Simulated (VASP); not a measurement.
# La (P6_3/mmc) in VASP: notebook

La is run at these levels: PBEsol, RPBE; tasks: single point, relaxation of cell and atoms.

Program: VASP 6.6.1. These are calculated values, not measurements. Logs are shortened: lines on timing, memory, paths and dates and some standing lists are left out, and cuts for length are marked.

## (1) The cell of the first run

Symmetry: P6_3/mmc, No. 194, hexagonal system. Conventional cell: a = 3.666 Å, b = 3.666 Å, c = 11.775 Å, α = 90.00°, β = 90.00°, γ = 120.00°. La (site symmetry -3m) has 12 La at 3.63 to 3.67 Å within 4.8 Å. Within 4.8 Å of La (site symmetry -6m2) lie 12 La at 3.63 to 3.67 Å.

## (2) Single point, PBEsol

The input, INCAR:

```
SYSTEM = La
ALGO     = Normal         ! electronic algorithm
EDIFF    = 1E-6           ! SCF threshold, eV
ENCUT    = 520            ! plane-wave cutoff, eV
GGA      = PS             ! functional
ISIF     = 2              ! what is computed and relaxed
ISMEAR   = 0              ! smearing method
LASPH    = .True.         ! aspherical terms in the spheres
LCHARG   = .False.        ! write CHGCAR
LREAL    = .False.        ! projectors in reciprocal space
LWAVE    = .False.        ! write WAVECAR
NBANDS   = 30             ! bands
NELM     = 80             ! most SCF steps
PREC     = Accurate       ! precision mode
SIGMA    = 0.1            ! smearing width, eV
```

The input, KPOINTS:

```
k-points
0
Gamma
  6 6 2
  0 0 0
```

The input, POSCAR:

```
La
1.0
    3.6662600097      0.0000000000      0.0000000000
   -1.8331300048      3.1750743052      0.0000000000
    0.0000000000      0.0000000000     11.7749188094
La
4
Direct
    0.0000000000      0.0000000000      0.0000000000
    0.0000000000      0.0000000000      0.5000000000
    0.3333333333      0.6666666667      0.7500000000
    0.6666666667      0.3333333333      0.2500000000
```

Potentials or basis: VASP PAW PBE potentials, release 64 (La).

On the command line:

```sh
$ cat potpaw_PBE.64/La/POTCAR > POTCAR
$ mpirun -np 1 vasp_std > vasp.out
```

OUTCAR:

```text
SYSTEM = La
   EDIFF = 1E-6
   ENCUT = 520
   GGA = PS
   ISIF = 2
   ISMEAR = 0
   LASPH = .True.
   LREAL = .False.
   NELM = 80
   PREC = Accurate

 ion  position               nearest neighbor table
   1  0.000  0.000  0.000-   3 3.63   4 3.63   3 3.63   4 3.63   4 3.63   3 3.63
   2  0.000  0.000  0.500-   3 3.63   4 3.63   3 3.63   4 3.63   4 3.63   3 3.63
   3  0.333  0.667  0.750-   1 3.63   2 3.63   1 3.63   2 3.63   1 3.63   2 3.63
   4  0.667  0.333  0.250-   1 3.63   2 3.63   1 3.63   2 3.63   1 3.63   2 3.63

  LATTYP: Found a hexagonal cell.
 ALAT       =     3.6662600097
 C/A-ratio  =     3.2116976914

  Lattice vectors:

 A1 = (   3.6662600097,   0.0000000000,   0.0000000000)
 A2 = (  -1.8331300048,   3.1750743052,   0.0000000000)
 A3 = (   0.0000000000,   0.0000000000,  11.7749188094)

Analysis of symmetry for initial positions (statically):
=====================================================================
 Subroutine PRICEL returns:
 Original cell was already a primitive cell.

 Routine SETGRP: Setting up the symmetry group for a
 hexagonal supercell.

 Subroutine GETGRP returns: Found 24 space group operations
 (whereof 12 operations were pure point group operations)
 out of a pool of 24 trial point group operations.

The static configuration has the point symmetry D_3d.
 The point group associated with its full space group is D_6h.

Analysis of symmetry for dynamics (positions and initial velocities):
=====================================================================
 Subroutine PRICEL returns:
 Original cell was already a primitive cell.

 Routine SETGRP: Setting up the symmetry group for a
 hexagonal supercell.

 Subroutine GETGRP returns: Found 24 space group operations
 (whereof 12 operations were pure point group operations)
 out of a pool of 24 trial point group operations.

The dynamic configuration has the point symmetry D_3d.
 The point group associated with its full space group is D_6h.

 Subroutine INISYM returns: Found 24 space group operations
 (whereof 12 operations are pure point group operations),
 and found     1 'primitive' translations

----------------------------------------------------------------------------------------

                                     Primitive cell

  volume of cell :     137.0677

  direct lattice vectors                    reciprocal lattice vectors
     3.666260010  0.000000000  0.000000000     0.272757523  0.157476629  0.000000000
    -1.833130005  3.175074305  0.000000000     0.000000000  0.314953259  0.000000000
     0.000000000  0.000000000 11.774918809     0.000000000  0.000000000  0.084926276

  length of vectors
     3.666260010  3.666260010 11.774918809     0.314953259  0.314953259  0.084926276

  position of ions in fractional coordinates (direct lattice)
     0.000000000  0.000000000  0.000000000
     0.000000000  0.000000000  0.500000000
     0.333333333  0.666666667  0.750000000
     0.666666667  0.333333333  0.250000000

  ion indices of the primitive-cell ions
   primitive index   ion index
                 1           1
                 2           2
                 3           3
                 4           4

----------------------------------------------------------------------------------------

 KPOINTS: k-points

Automatic generation of k-mesh.
 Grid dimensions read from file:
 generate k-points for:    6    6    2

 Generating k-lattice:

  Cartesian coordinates                     Fractional coordinates (reciprocal lattice)
     0.045459587  0.026246105  0.000000000     0.166666667  0.000000000  0.000000000
     0.000000000  0.052492210  0.000000000     0.000000000  0.166666667  0.000000000
     0.000000000  0.000000000  0.042463138     0.000000000  0.000000000  0.500000000

  Length of vectors
     0.052492210  0.052492210  0.042463138

  Shift w.r.t. Gamma in fractional coordinates (k-lattice)
     0.000000000  0.000000000  0.000000000

 Subroutine IBZKPT returns following result:
 ===========================================

 Found     14 irreducible k-points:

 Following reciprocal coordinates:
            Coordinates               Weight
  0.000000  0.000000  0.000000      1.000000
  0.166667 -0.000000  0.000000      6.000000
  0.333333  0.000000  0.000000      6.000000
  0.500000  0.000000  0.000000      3.000000
  0.166667  0.166667  0.000000      6.000000
  0.333333  0.166667  0.000000     12.000000
  0.333333  0.333333  0.000000      2.000000
  0.000000  0.000000  0.500000      1.000000
  0.166667 -0.000000  0.500000      6.000000
  0.333333  0.000000  0.500000      6.000000
  0.500000  0.000000  0.500000      3.000000
  0.166667  0.166667  0.500000      6.000000
  0.333333  0.166667  0.500000     12.000000
  0.333333  0.333333  0.500000      2.000000
   k-points           NKPTS =     14   k-points in BZ     NKDIM =     14   number of bands    NBANDS=     30
   number of dos      NEDOS =    301   number of ions     NIONS =      4
   total plane-waves  NPLWV =  70560
   dimension x,y,z NGX =    28 NGY =   28 NGZ =   90
   dimension x,y,z NGXF=    56 NGYF=   56 NGZF=  180
   ions per type =               4
   NGX,Y,Z   is equivalent  to a cutoff of  12.70, 12.70, 12.71 a.u.
   NGXF,Y,Z  is equivalent  to a cutoff of  25.39, 25.39, 25.41 a.u.
 SYSTEM =  La
   PREC   = accura    normal or accurate (medium, high low for compatibility)
   ISTART =      0    job   : 0-new  1-cont  2-samecut
   ICHARG =      2    charge: 1-file 2-atom 10-const
   ISPIN  =      1    spin polarized calculation?
   LNONCOLLINEAR =      F non collinear calculations
   LSORBIT =      F    spin-orbit coupling
   LASPH  =      T    aspherical Exc in radial PAW
   ENCUT  =  520.0 eV  38.22 Ry    6.18 a.u.   6.82  6.82 21.89*2*pi/ulx,y,z
   NELM   =     80;   NELMIN=  2; NELMDL= -5     # of ELM steps
   EDIFF  = 0.1E-05   stopping-criterion for ELM
   LREAL  =      F    real-space projection
   EDIFFG = 0.1E-04   stopping-criterion for IOM
   NSW    =      0    number of steps for IOM
   IBRION =     -1    ionic relax: 0-MD 1-quasi-New 2-CG
   NFREE  =      0    steps in history (QN), initial steepest desc. (CG)
   ISIF   =      2    stress and relaxation
   ISYM   =      2    0-nonsym 1-usesym 2-fastsym
   POTIM  = 0.5000    time-step for ionic-motion
   TEBEG  =    0.0;   TEEND  =   0.0 temperature during run
   PSTRESS=    0.0 pullay stress
   NELECT =      44.0000    total number of electrons
   NUPDOWN=      -1.0000    fix difference up-down
   EMIN   =  10.00;   EMAX   =-10.00  energy-range for DOS
   EFERMI =   0.00;   METHOD = LEGACY
   ISMEAR =     0;   SIGMA  =   0.10  broadening in eV -4-tet -1-fermi 0-gaus
   EFERMI_NEDOS =   21; number of points for ismear=-14 and -15
   IALGO  =     38    algorithm
   IMIX   =      4    mixing-type and parameters
     AMIX     =   0.40;   BMIX     =  1.00
     AMIX_MAG =   1.60;   BMIX_MAG =  1.00
  volume/ion in A,a.u.               =      34.27       231.24
  Fermi-wavevector in a.u.,A,eV,Ry     =   1.120936  2.118261 17.095677  1.256497
  Thomas-Fermi vector in A             =   2.257586
   LORBIT       =      0    0 simple, 1 ext, 2 COOP (PROOUT), +10 PAW based schemes
   GGA     = PS    functional components
   LHFCALC =     F    Hartree Fock is set to
   AEXX    =    0.0000 exact exchange contribution
   IVDW    =     0    specifies the selected vdW correction
   LEPSILON=     F    determine dielectric tensor
   LRPA    =     F    only Hartree local field effects (RPA)
 non-spin polarized calculation
 Gauss-broadening in eV      SIGMA  =   0.10
  energy-cutoff  :      520.00
  volume of cell :      137.07
 maximum number of plane-waves:      3714
 NGX is ok and might be reduce to    28

 number of electron      43.9999999 magnetization

 Free energy of the ion-electron system (eV)
  ---------------------------------------------------
  ext. energy  EPLUGINS =         0.00000000
  ---------------------------------------------------
  free energy    TOTEN  =       -21.41289624 eV

  energy without entropy =      -21.37995724  energy(sigma->0) =      -21.39642674

 E-fermi :   8.5791     XC(G=0): -10.0180

 val. band max:        8.5431378325   @ k =   0.3333   0.3333   0.5000
 cond. band min:       8.6008069254   @ k =   0.3333   0.3333   0.5000
 fundamental gap:      0.0576690928
 Fermi energy:         8.5791426768

 k-point     1 :       0.0000    0.0000    0.0000
  band No.  band energies     occupation
      1     -24.2291      2.00000
      2     -24.0998      2.00000
      3     -24.0767      2.00000
      4     -23.9408      2.00000
      5      -8.7732      2.00000
      6      -7.9425      2.00000
[... 22 lines left out ...]
     29      10.0250      0.00000
     30      10.0834      0.00000

 k-point     2 :       0.1667   -0.0000    0.0000
  band No.  band energies     occupation
      1     -24.1719      2.00000
      2     -24.0580      2.00000
      3     -24.0348      2.00000
      4     -23.9158      2.00000
      5      -8.6333      2.00000
      6      -8.0109      2.00000
[... 22 lines left out ...]
     29      10.1356      0.00000
     30      10.2660      0.00000

 k-point     3 :       0.3333    0.0000    0.0000
  band No.  band energies     occupation
      1     -24.0447      2.00000
      2     -23.9725      2.00000
      3     -23.9491      2.00000
      4     -23.8751      2.00000
      5      -8.4437      2.00000
      6      -8.4391      2.00000
[... 22 lines left out ...]
     29      10.1217      0.00000
     30      10.3115      0.00000

 k-point     4 :       0.5000    0.0000    0.0000
  band No.  band energies     occupation
      1     -23.9654      2.00000
      2     -23.9290      2.00000
      3     -23.9054      2.00000
      4     -23.8683      2.00000
      5      -8.7115      2.00000
      6      -8.6595      2.00000
[... 22 lines left out ...]
     29      10.4170      0.00000
     30      10.4393      0.00000

 k-point     5 :       0.1667    0.1667    0.0000
  band No.  band energies     occupation
      1     -24.0790      2.00000
      2     -23.9941      2.00000
      3     -23.9708      2.00000
      4     -23.8833      2.00000
      5      -8.3887      2.00000
      6      -8.2485      2.00000
[... 22 lines left out ...]
     29       9.9582      0.00000
     30      10.0041      0.00000
[... 196 lines left out ...]
     29      10.4208      0.00000
     30      10.4609      0.00000

 k-point    12 :       0.1667    0.1667    0.5000
  band No.  band energies     occupation
      1     -24.0515      2.00000
      2     -24.0515      2.00000
      3     -23.9121      2.00000
      4     -23.9121      2.00000
      5      -8.3726      2.00000
      6      -8.3726      2.00000
[... 22 lines left out ...]
     29      10.1953      0.00000
     30      10.2010      0.00000

 k-point    13 :       0.3333    0.1667    0.5000
  band No.  band energies     occupation
      1     -23.9533      2.00000
      2     -23.9533      2.00000
      3     -23.8810      2.00000
      4     -23.8810      2.00000
      5      -8.4730      2.00000
      6      -8.4730      2.00000
[... 22 lines left out ...]
     29      10.1411      0.00000
     30      10.1411      0.00000

 k-point    14 :       0.3333    0.3333    0.5000
  band No.  band energies     occupation
      1     -23.9071      2.00000
      2     -23.9071      2.00000
      3     -23.8838      2.00000
      4     -23.8838      2.00000
      5      -8.3530      2.00000
      6      -8.3530      2.00000
[... 22 lines left out ...]
     29      10.2172      0.00000
     30      10.2221      0.00000

------------------------ aborting loop because EDIFF is reached ----------------------------------------

  FORCE on cell =-STRESS in cart. coord.  units (eV):
  Direction    XX          YY          ZZ          XY          YZ          ZX
  --------------------------------------------------------------------------------------
  -------------------------------------------------------------------------------------
  Total        0.0662095      0.0662095      0.0622570      0.0000000     -0.0000000      0.0000000
  in kB        0.7739195      0.7739195      0.7277184      0.0000000     -0.0000000      0.0000000
  external PRESSURE =       0.7585191 kB  Pullay stress =       0.0000000 kB

 VOLUME and BASIS-vectors are now :
 -----------------------------------------------------------------------------
  energy-cutoff  :      520.00
  volume of cell :      137.07
      direct lattice vectors                 reciprocal lattice vectors
     3.666260010  0.000000000  0.000000000     0.272757523  0.157476629  0.000000000
    -1.833130005  3.175074305  0.000000000     0.000000000  0.314953259  0.000000000
     0.000000000  0.000000000 11.774918809     0.000000000  0.000000000  0.084926276

 POSITION                                       TOTAL-FORCE (eV/Angst)
 -----------------------------------------------------------------------------------
      0.00000      0.00000      0.00000         0.000000      0.000000     -0.000000
      0.00000      0.00000      5.88746         0.000000      0.000000     -0.000000
     -0.00000      2.11672      8.83119        -0.000000      0.000000      0.000000
      1.83313      1.05836      2.94373         0.000000      0.000000      0.000000
 -----------------------------------------------------------------------------------
    total drift:                               -0.000000      0.000000      0.000000

  FREE ENERGIE OF THE ION-ELECTRON SYSTEM (eV)
  ---------------------------------------------------
  free  energy   TOTEN  =       -21.4128962359 eV

  energy  without entropy=      -21.3799572444  energy(sigma->0) =      -21.39642674
```

It took 1.7 min on 1 thread of AMD EPYC 7R13 (Zen 3), shared host; peak memory 0.22 GiB.

Results:

| Property | Result |
| --- | --- |
| Free energy | -21.4129 eV |
| Pressure | 0.1 GPa |
| Band gap on the k mesh | zero (bands 22 and 23 overlap by 1.01 eV) |

Caveat: the PAW data sets were made with another functional, which shifts forces and pressure a little; spin-orbit coupling is left out, which moves the levels of the heavy elements.

## (3) Single point, RPBE

This run uses another cell than the first one, of 39.26 Å³/atom.

The input, INCAR:

```
SYSTEM = La
  PREC = Accurate
  ENCUT = 520
  EDIFF = 1E-6
  ISMEAR = 0
  SIGMA = 0.1
  LREAL = .False.
  LASPH = .True.
  NELM = 100
  ALGO = Normal
  ISIF = 2
  LWAVE = .False.
  LCHARG = .False.
  GGA = RP
  NBANDS = 30
```

The input, KPOINTS:

```
regular mesh
0
Gamma
  6 6 2
  0 0 0
```

The input, POSCAR:

```
La
1.0
    3.8321469798      0.0000000000      0.0000000000
   -1.9160734899      3.3187366356      0.0000000000
    0.0000000000      0.0000000000     12.3465963993
La
4
Direct
    0.0000000000      0.0000000000      0.0000000000
    0.0000000000      0.0000000000      0.5000000000
    0.3333333333      0.6666666667      0.7500000000
    0.6666666667      0.3333333333      0.2500000000
```

Potentials or basis: VASP PAW PBE potentials, release 64 (La).

On the command line:

```sh
$ cat potpaw_PBE.64/La/POTCAR > POTCAR
$ mpirun -np 1 vasp_std > vasp.out
```

It took 1.7 min on 1 thread of AMD EPYC 7R13 (Zen 3), shared host; peak memory 0.25 GiB.

It converged, with:

```
Free energy            : -18.2411 eV
Pressure               : 0.0 GPa
Band gap on the k mesh : zero (bands 22 and 23 overlap by 0.99 eV)
```

Levels at points of the mesh, in eV from the Fermi level:
```
           k point  band 18  band 19  band 20  band 21  band 22  band 23  band 24  band 25  band 26  band 27
(0.00, 0.00, 0.00)    -1.93    -1.92    -1.67     0.45     0.57     1.21     1.23     1.24     1.25     1.31
(0.50, 0.00, 0.00)    -1.72    -1.42    -1.00    -0.60    -0.30    -0.20     0.41     0.83     1.18     1.37
(0.00, 0.00, 0.50)    -2.79    -1.63    -1.63     0.78     0.78     1.09     1.09     1.29     1.30     1.30
(0.50, 0.00, 0.50)    -1.52    -1.34    -1.34    -0.97    -0.97     0.63     0.63     1.14     1.14     1.37
```

Caveat: the PAW data sets were made with another functional, which shifts forces and pressure a little; spin-orbit coupling is left out, which moves the levels of the heavy elements.

[end of part 1 of 2]

The gap in the log of VASP goes by the Fermi energy; the results here count the filled bands.